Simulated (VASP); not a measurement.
Here is a VASP 6.6.1 calculation.

The input INCAR:

```
SYSTEM = CdS
PREC = Accurate
ENCUT = 500
EDIFF = 1E-6
ISMEAR = 0
SIGMA = 0.05
LREAL = .False.
LASPH = .True.
NELM = 120
ALGO = Normal
ISIF = 2
LWAVE = .False.
LCHARG = .False.
GGA = PE
NBANDS = 16
GGA_COMPAT = .False.
```

File KPOINTS:

```
Automatic mesh
0
Gamma
  10 10 10
  0 0 0
```

File POSCAR:

```
CdS
1.0
    0.0000000000      2.9633540224      2.9633540224
    2.9633540224      0.0000000000      2.9633540224
    2.9633540224      2.9633540224      0.0000000000
Cd S
1 1
Direct
    0.0000000000      0.0000000000      0.0000000000
    0.7500000000      0.7500000000      0.7500000000
```

Potentials or basis: VASP PAW PBE potentials, release 64 (Cd, S).

Launch:

```bash
$ cat potpaw_PBE.64/Cd/POTCAR potpaw_PBE.64/S/POTCAR > POTCAR
$ mpirun -np 1 vasp_std > vasp.out
```

What does it give for the band gap on the k mesh?

1.04 eV.

What does it give for the pressure?

0.3 GPa.

PBE gaps usually lie below the measured ones, often by a third to a half.

Run time: the PBE single point behind this (2 atoms in its input) took 38 s (wall time) on one MPI rank of Intel Xeon 8481C. The host was shared, so the time is rough.
